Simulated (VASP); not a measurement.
# Sc3B2N (P6/mmm) in VASP: notebook

Sc3B2N is run at these levels: PBE; tasks: relaxation of cell and atoms.

All numbers are computed with VASP 6.6.1; they aren't measurements. Logs are shortened: lines on timing, memory, paths and dates and some standing lists are left out, and cuts for length are marked.

## Step 1: The cell of the first run

It takes space group P6/mmm (No. 191, hexagonal). Conventional cell: a = 5.218 Å, b = 5.218 Å, c = 3.034 Å, α = 90.00°, β = 90.00°, γ = 120.00°. Within 2.8 Å of Sc (site symmetry mmm) lie 4 B at 2.14 Å and 4 Sc at 2.61 Å. Within 2.8 Å of B (site symmetry -6m2) lie 6 Sc at 2.14 Å. Within 4.0 Å of N (site symmetry 6/mmm) lie 6 B at 3.01 Å and 12 Sc at 3.02 Å and 2 N at 3.03 Å.

The cell was generated, and may not be a known phase.

## Step 2: Relaxation of cell and atoms, PBE

The input, INCAR:

```
  PREC = Accurate
  ENCUT = 600
  EDIFF = 1E-7
  ISMEAR = 0
  SIGMA = 0.15
  LREAL = F
  LASPH = T
  NELM = 120
  ALGO = Normal
  ISIF = 3
  LWAVE = F
  LCHARG = F
  GGA = PE
  IBRION = 2
  NSW = 36
  EDIFFG = -0.08
  GGA_COMPAT = F
  NELMIN = 4
```

The input, KPOINTS:

```
regular mesh
0
Gamma
  3 3 4
```

The input, POSCAR:

```
Sc3B2N
1.0
    5.2177405700      0.0000000000      0.0000000000
   -2.6088702900      4.5186958900      0.0000000000
    0.0000000000      0.0000000000      3.0338085500
Sc B N
3 2 1
Direct
    0.5000000000      0.0000000000      0.5000000000
    0.0000000000      0.5000000000      0.5000000000
    0.5000000000      0.5000000000      0.5000000000
    0.3333333300      0.6666666700      0.0000000000
    0.6666666700      0.3333333300      0.0000000000
    0.0000000000      0.0000000000      0.0000000000
```

Potentials or basis: VASP PAW PBE potentials, release 64 (Sc_sv, B, N).

Command:

```
cat potpaw_PBE.64/Sc_sv/POTCAR potpaw_PBE.64/B/POTCAR potpaw_PBE.64/N/POTCAR > POTCAR
mpirun -np 1 vasp_std > vasp.out
```

OUTCAR:

```text
PREC = Accurate
   ENCUT = 600
   EDIFF = 1E-7
   ISMEAR = 0
   LREAL = F
   LASPH = T
   NELM = 120
   ISIF = 3
   GGA = PE
   IBRION = 2
   NSW = 36
   EDIFFG = -0.08
   NELMIN = 4

 ion  position               nearest neighbor table
   1  0.500  0.000  0.500-   4 2.14   5 2.14   4 2.14   5 2.14   2 2.61   2 2.61   3 2.61   3 2.61

   2  0.000  0.500  0.500-   4 2.14   5 2.14   4 2.14   5 2.14   3 2.61   3 2.61   1 2.61   1 2.61

   3  0.500  0.500  0.500-   4 2.14   5 2.14   4 2.14   5 2.14   2 2.61   2 2.61   1 2.61   1 2.61

   4  0.333  0.667  0.000-   2 2.14   2 2.14   1 2.14   1 2.14   3 2.14   3 2.14
   5  0.667  0.333  0.000-   2 2.14   2 2.14   1 2.14   1 2.14   3 2.14   3 2.14
   6  0.000  0.000  0.000-

  LATTYP: Found a hexagonal cell.
 ALAT       =     5.2177405700
 C/A-ratio  =     0.5814410489

  Lattice vectors:

 A1 = (   5.2177405700,   0.0000000000,   0.0000000000)
 A2 = (  -2.6088702900,   4.5186958900,   0.0000000000)
 A3 = (   0.0000000000,   0.0000000000,   3.0338085500)

Analysis of symmetry for initial positions (statically):
=====================================================================
 Subroutine PRICEL returns:
 Original cell was already a primitive cell.

 Routine SETGRP: Setting up the symmetry group for a
 hexagonal supercell.

 Subroutine GETGRP returns: Found 24 space group operations
 (whereof 24 operations were pure point group operations)
 out of a pool of 24 trial point group operations.

The static configuration has the point symmetry D_6h.

Analysis of symmetry for dynamics (positions and initial velocities):
=====================================================================
 Subroutine PRICEL returns:
 Original cell was already a primitive cell.

 Routine SETGRP: Setting up the symmetry group for a
 hexagonal supercell.

 Subroutine GETGRP returns: Found 24 space group operations
 (whereof 24 operations were pure point group operations)
 out of a pool of 24 trial point group operations.

The dynamic configuration has the point symmetry D_6h.

 Subroutine INISYM returns: Found 24 space group operations
 (whereof 24 operations are pure point group operations),
 and found     1 'primitive' translations

----------------------------------------------------------------------------------------

                                     Primitive cell

  volume of cell :      71.5293

  direct lattice vectors                    reciprocal lattice vectors
     5.217740570  0.000000000  0.000000000     0.191653837  0.110651394  0.000000000
    -2.608870290  4.518695890  0.000000000     0.000000000  0.221302788  0.000000000
     0.000000000  0.000000000  3.033808550     0.000000000  0.000000000  0.329618690

  length of vectors
     5.217740570  5.217740578  3.033808550     0.221302789  0.221302788  0.329618690

  position of ions in fractional coordinates (direct lattice)
     0.500000000  0.000000000  0.500000000
     1.000000000  0.500000000  0.500000000
     0.500000000  0.500000000  0.500000000
     0.333333330  0.666666670  0.000000000
     0.666666670  0.333333330  0.000000000
     0.000000000  0.000000000  0.000000000

  ion indices of the primitive-cell ions
   primitive index   ion index
                 1           1
                 2           2
                 3           3
                 4           4
                 5           5
                 6           6

----------------------------------------------------------------------------------------

 KPOINTS: regular mesh

Automatic generation of k-mesh.
 Grid dimensions read from file:
 generate k-points for:    3    3    4

 Generating k-lattice:

  Cartesian coordinates                     Fractional coordinates (reciprocal lattice)
     0.063884612  0.036883798  0.000000000     0.333333333  0.000000000  0.000000000
     0.000000000  0.073767596  0.000000000     0.000000000  0.333333333  0.000000000
     0.000000000  0.000000000  0.082404673     0.000000000  0.000000000  0.250000000

  Length of vectors
     0.073767596  0.073767596  0.082404673

  Shift w.r.t. Gamma in fractional coordinates (k-lattice)
     0.000000000  0.000000000  0.000000000

 Subroutine IBZKPT returns following result:
 ===========================================

 Found      9 irreducible k-points:

 Following reciprocal coordinates:
            Coordinates               Weight
  0.000000  0.000000  0.000000      1.000000
  0.333333  0.000000  0.000000      6.000000
  0.333333  0.333333  0.000000      2.000000
  0.000000  0.000000  0.250000      2.000000
  0.333333  0.000000  0.250000     12.000000
  0.333333  0.333333  0.250000      4.000000
  0.000000  0.000000  0.500000      1.000000
  0.333333  0.000000  0.500000      6.000000
  0.333333  0.333333  0.500000      2.000000
   k-points           NKPTS =      9   k-points in BZ     NKDIM =      9   number of bands    NBANDS=     26
   number of dos      NEDOS =    301   number of ions     NIONS =      6
   total plane-waves  NPLWV =  42336
   dimension x,y,z NGX =    42 NGY =   42 NGZ =   24
   dimension x,y,z NGXF=    84 NGYF=   84 NGZF=   48
   ions per type =               3   2   1
   NGX,Y,Z   is equivalent  to a cutoff of  13.38, 13.38, 13.15 a.u.
   NGXF,Y,Z  is equivalent  to a cutoff of  26.76, 26.76, 26.30 a.u.
 SYSTEM =  unknown system
   PREC   = accura    normal or accurate (medium, high low for compatibility)
   ISTART =      0    job   : 0-new  1-cont  2-samecut
   ICHARG =      2    charge: 1-file 2-atom 10-const
   ISPIN  =      1    spin polarized calculation?
   LNONCOLLINEAR =      F non collinear calculations
   LSORBIT =      F    spin-orbit coupling
   LASPH  =      T    aspherical Exc in radial PAW
   ENCUT  =  600.0 eV  44.10 Ry    6.64 a.u.  10.42 10.42  6.06*2*pi/ulx,y,z
   NELM   =    120;   NELMIN=  4; NELMDL= -5     # of ELM steps
   EDIFF  = 0.1E-06   stopping-criterion for ELM
   LREAL  =      F    real-space projection
   EDIFFG = -.8E-01   stopping-criterion for IOM
   NSW    =     36    number of steps for IOM
   IBRION =      2    ionic relax: 0-MD 1-quasi-New 2-CG
   NFREE  =      1    steps in history (QN), initial steepest desc. (CG)
   ISIF   =      3    stress and relaxation
   ISYM   =      2    0-nonsym 1-usesym 2-fastsym
   POTIM  = 0.5000    time-step for ionic-motion
   TEBEG  =    0.0;   TEEND  =   0.0 temperature during run
   PSTRESS=    0.0 pullay stress
   NELECT =      44.0000    total number of electrons
   NUPDOWN=      -1.0000    fix difference up-down
   EMIN   =  10.00;   EMAX   =-10.00  energy-range for DOS
   EFERMI =   0.00;   METHOD = LEGACY
   ISMEAR =     0;   SIGMA  =   0.15  broadening in eV -4-tet -1-fermi 0-gaus
   EFERMI_NEDOS =   21; number of points for ismear=-14 and -15
   IALGO  =     38    algorithm
   IMIX   =      4    mixing-type and parameters
     AMIX     =   0.40;   BMIX     =  1.00
     AMIX_MAG =   1.60;   BMIX_MAG =  1.00
  volume/ion in A,a.u.               =      11.92        80.45
  Fermi-wavevector in a.u.,A,eV,Ry     =   1.392295  2.631055 26.374679  1.938484
  Thomas-Fermi vector in A             =   2.516051
   LORBIT       =      0    0 simple, 1 ext, 2 COOP (PROOUT), +10 PAW based schemes
   GGA     = PE    functional components
   LHFCALC =     F    Hartree Fock is set to
   AEXX    =    0.0000 exact exchange contribution
   IVDW    =     0    specifies the selected vdW correction
   LEPSILON=     F    determine dielectric tensor
   LRPA    =     F    only Hartree local field effects (RPA)
 conjugate gradient relaxation of ions
 non-spin polarized calculation
 Gauss-broadening in eV      SIGMA  =   0.15
  energy-cutoff  :      600.00
  volume of cell :       71.53
 maximum number of plane-waves:      2424
 NGX is ok and might be reduce to    42

--------------------------------------- Ionic step        1  -------------------------------------------

 number of electron      44.0000012 magnetization

 Free energy of the ion-electron system (eV)
  ---------------------------------------------------
  ext. energy  EPLUGINS =         0.00000000
  ---------------------------------------------------
  free energy    TOTEN  =       -31.45011924 eV

  energy without entropy =      -31.40123050  energy(sigma->0) =      -31.42567487

 E-fermi :   5.5834     XC(G=0): -11.5311

 val. band max:        5.5631933062   @ k =   0.3333   0.0000   0.0000
 cond. band min:       5.7123912195   @ k =   0.0000   0.0000   0.0000
 fundamental gap:      0.1491979133
 Fermi energy:         5.5833769321

 k-point     1 :       0.0000    0.0000    0.0000
  band No.  band energies     occupation
      1     -42.7789      2.00000
      2     -42.3818      2.00000
      3     -42.3818      2.00000
      4     -22.7210      2.00000
      5     -21.9155      2.00000
      6     -21.9155      2.00000
[... 18 lines left out ...]
     25       6.4895      0.00000
     26       8.4708      0.00000
[... 252 lines left out ...]
 POSITION                                       TOTAL-FORCE (eV/Angst)
 -----------------------------------------------------------------------------------
      2.60887      0.00000      1.51690         0.000000     -0.000000      0.000000
     -1.30444      2.25935      1.51690         0.000000     -0.000000      0.000000
      1.30444      2.25935      1.51690         0.000000     -0.000000      0.000000
     -0.00000      3.01246      0.00000         0.000000     -0.000000      0.000000
      2.60887      1.50623      0.00000        -0.000000      0.000000     -0.000000
      0.00000      0.00000      0.00000         0.000000     -0.000000      0.000000
 -----------------------------------------------------------------------------------
    total drift:                                0.000000     -0.000000      0.000000

  FREE ENERGIE OF THE ION-ELECTRON SYSTEM (eV)
  ---------------------------------------------------
  free  energy   TOTEN  =       -31.4501192393 eV

  energy  without entropy=      -31.4012305006  energy(sigma->0) =      -31.42567487

--------------------------------------- Ionic step        2  -------------------------------------------

 number of electron      43.9999993 magnetization

 E-fermi :   2.1518     XC(G=0):  -9.3952

 val. band max:        2.1039641421   @ k =   0.3333   0.3333   0.2500
 cond. band min:       2.1607951666   @ k =   0.3333   0.3333   0.0000
 fundamental gap:      0.0568310245
 Fermi energy:         2.1517769176

 k-point     1 :       0.0000    0.0000    0.0000
  band No.  band energies     occupation
      1     -47.3072      2.00000
      2     -47.2504      2.00000
      3     -47.2504      2.00000
      4     -26.2013      2.00000
      5     -26.2013      2.00000
      6     -26.0520      2.00000
[... 18 lines left out ...]
     25       2.8619      0.00000
     26       4.2156      0.00000
[... 372 lines left out ...]
 POSITION                                       TOTAL-FORCE (eV/Angst)
 -----------------------------------------------------------------------------------
      3.03177     -0.00000      1.62915        -0.000000      0.000000      0.000000
     -1.51588      2.62559      1.62915         0.000000      0.000000      0.000000
      1.51588      2.62559      1.62915        -0.000000      0.000000      0.000000
     -0.00000      3.50078      0.00000         0.000000     -0.000000      0.000000
      3.03177      1.75039      0.00000        -0.000000     -0.000000     -0.000000
      0.00000     -0.00000      0.00000        -0.000000      0.000000      0.000000
 -----------------------------------------------------------------------------------
    total drift:                                0.000000     -0.000000      0.000000

  FREE ENERGIE OF THE ION-ELECTRON SYSTEM (eV)
  ---------------------------------------------------
  free  energy   TOTEN  =       -35.5186670825 eV

  energy  without entropy=      -35.4878177436  energy(sigma->0) =      -35.50324241

--------------------------------------- Ionic step        6  -------------------------------------------

 number of electron      43.9999975 magnetization

 Free energy of the ion-electron system (eV)
  ---------------------------------------------------
  ext. energy  EPLUGINS =         0.00000000
  ---------------------------------------------------
  free energy    TOTEN  =       -35.58937483 eV

  energy without entropy =      -35.52368333  energy(sigma->0) =      -35.55652908

 E-fermi :   2.6705     XC(G=0):  -9.8058

 val. band max:        2.6598402283   @ k =   0.0000   0.0000   0.5000
 cond. band min:       2.7537205683   @ k =   0.3333   0.0000   0.2500
 fundamental gap:      0.0938803400
 Fermi energy:         2.6704937629

 k-point     1 :       0.0000    0.0000    0.0000
  band No.  band energies     occupation
      1     -46.3450      2.00000
      2     -46.2926      2.00000
      3     -46.2926      2.00000
      4     -25.2211      2.00000
      5     -25.2211      2.00000
      6     -25.1491      2.00000
[... 18 lines left out ...]
     25       3.5429      0.00000
     26       4.1201      0.00000
[... 252 lines left out ...]
 POSITION                                       TOTAL-FORCE (eV/Angst)
 -----------------------------------------------------------------------------------
     -0.00000      5.42414      1.54190         0.000000      0.000000     -0.000000
     -1.56581      2.71207      1.54190         0.000000      0.000000     -0.000000
      1.56581      2.71207      1.54190         0.000000      0.000000     -0.000000
     -0.00000      3.61609      0.00000        -0.000000      0.000000     -0.000000
      3.13163      1.80805      3.08380        -0.000000     -0.000000      0.000000
     -3.13163      5.42414      0.00000         0.000000      0.000000     -0.000000
 -----------------------------------------------------------------------------------
    total drift:                               -0.000000      0.000000     -0.000000

  FREE ENERGIE OF THE ION-ELECTRON SYSTEM (eV)
  ---------------------------------------------------
  free  energy   TOTEN  =       -35.5893748276 eV

  energy  without entropy=      -35.5236833347  energy(sigma->0) =      -35.55652908

 reached required accuracy - stopping structural energy minimisation
```

Run time: 3.9 min. Hardware: 1 thread of Intel Xeon 8481C, shared host; peak memory 0.22 GiB.

What came out:

- Free energy: -35.5894 eV
- Relaxed volume: 17.46 Å³/atom
- Relaxed cell: a = 6.263 Å, b = 6.263 Å, c = 3.084 Å, α = 90.00°, β = 90.00°, γ = 120.00°
- Space group after relaxing (to 0.1 Å): P6/mmm (No. 191)
- Energy gained by relaxing: 689.9 meV/atom
- Ionic steps: 6
- Pressure after relaxing: -0.2 GPa
- Band gap on the k mesh: zero (bands 22 and 23 overlap by 0.89 eV)

Stress tensor (GPa, compression positive):
```
-0.50  0.00  0.00
 0.00 -0.50  0.00
 0.00  0.00  0.47
```

Step by step:
| step | energy change (eV) | largest force (eV/Å) | pressure (GPa) | volume (Å³) |
| --- | --- | --- | --- | --- |
| 1 | 0.0000 | 0.0000 | 49.84 | 71.53 |
| 2 | -3.3248 | 0.0000 | -8.90 | 117.19 |
| 3 | -3.7649 | 0.0000 | 0.09 | 101.91 |
| 4 | -3.7653 | 0.0000 | -0.44 | 102.60 |
| 5 | -4.0685 | 0.0000 | -0.59 | 103.75 |
| 6 | -4.1393 | 0.0000 | -0.17 | 104.77 |

Final structure:
```cif
data_structure
_symmetry_space_group_name_H-M 'P 1'
_symmetry_Int_Tables_number 1
_cell_length_a 6.2633
_cell_length_b 6.2633
_cell_length_c 3.0838
_cell_angle_alpha 90.000
_cell_angle_beta 90.000
_cell_angle_gamma 120.000
_cell_volume 104.77
loop_
_atom_site_label
_atom_site_type_symbol
_atom_site_fract_x
_atom_site_fract_y
_atom_site_fract_z
_atom_site_occupancy
Sc1 Sc 0.50000 0.00000 0.50000 1
Sc2 Sc 0.00000 0.50000 0.50000 1
Sc3 Sc 0.50000 0.50000 0.50000 1
B1 B 0.33333 0.66667 0.00000 1
B2 B 0.66667 0.33333 0.00000 1
N1 N 0.00000 0.00000 0.00000 1
```

Levels at points of the mesh, in eV from the Fermi level:
```tsv
k point	band 18	band 19	band 20	band 21	band 22	band 23	band 24	band 25	band 26
(0.00, 0.00, 0.00)	-1.72	-1.72	-0.27	-0.08	0.76	0.76	0.86	0.87	1.45
(0.00, 0.00, 0.50)	-2.07	-1.79	-0.57	-0.01	-0.01	0.55	0.55	0.98	0.98
```

Caveat: the k points lie up to 0.51 Å⁻¹ apart in the final cell, too coarse for converged energies and pressures of a metal; the volume moved by over 15 % at a fixed basis, so the end points are rough.

(Part 1 of 2 ends here.)

The gap in the log of VASP goes by the Fermi energy; the results here count the filled bands.